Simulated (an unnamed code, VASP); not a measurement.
## Bi: VASP beside the unnamed code

The input INCAR:

```
  PREC = Accurate
  ENCUT = 520
  EDIFF = 1E-7
  ISMEAR = 0
  SIGMA = 0.15
  LREAL = F
  LASPH = T
  NELM = 80
  ALGO = Fast
  ISIF = 2
  LWAVE = F
  LCHARG = F
  GGA = PE
  IVDW = 12
  NBANDS = 14
```

Contents of KPOINTS:

```
regular mesh
0
Gamma
  18 18 18
```

The input POSCAR:

```
Bi
1.0
   -1.9609192799      1.9609192799      2.1130866160
    1.9609192799     -1.9609192799      2.1130866160
    1.9609192799      1.9609192799     -2.1130866160
Bi
1
Direct
    0.0000000000      0.0000000000      0.0000000000
```

Input for the unnamed code:

```yaml
crystal:
  lattice:
    - [-1.9609192799, 1.9609192799, 2.113086616]
    - [1.9609192799, -1.9609192799, 2.113086616]
    - [1.9609192799, 1.9609192799, -2.113086616]
  atoms:
    - { symbol: Bi, position: [0.0, 0.0, 0.0] }
basis:
  ecutwfc: 420
kpoints:
  mp_grid: { grid: [18, 18, 18] }
hamiltonian:
  xc: pbe
  dispersion: d3bj
scf:
  occupations: { method: gaussian, width: 0.15 }
output:
  forces: true
  stress: true
  eigenvalues: true
```

Alike in both runs: task single point; functional PBE; dispersion D3(BJ); k mesh 18 × 18 × 18; occupations gaussian, width 0.15 eV; no spin polarisation.

|  | VASP | unnamed code |
| --- | --- | --- |
| version | VASP 6.6.1 | unnamed code |
| potentials or method | VASP PAW PBE potentials, release 64 (Bi_d) | scalar-relativistic, plane waves, PAW |
| plane-wave cutoff (eV) | 520 | 420 |
| valence electrons in the cell | 15 | 15 |

```csv
,VASP,unnamed code,unnamed code less VASP
gap on the k mesh at the Fermi level (eV),none,none,-
pressure (GPa),-3.7,-3.6,+0.04
"traceless stress, the component that is largest in VASP (GPa)",-0.51,-0.51,-0.003
```

A gap of «none» marks a metal or a gap that the smearing closes.

Spin-orbit coupling is off throughout.

How long it took:

- unnamed code: 4.7 s of wall time on 1 thread of an Intel Xeon 6975P-C (Granite Rapids), started by `dft run input.yaml --threads 1 --pin off --max-ram 2048MiB --backend cpu --events-out ev --progress --plain --runs-dir out`.

Each run was timed once on a host shared with other jobs, which can slow it. A time includes anything else that the run computed. The unnamed code was a development build. These times show the scale of the cost.
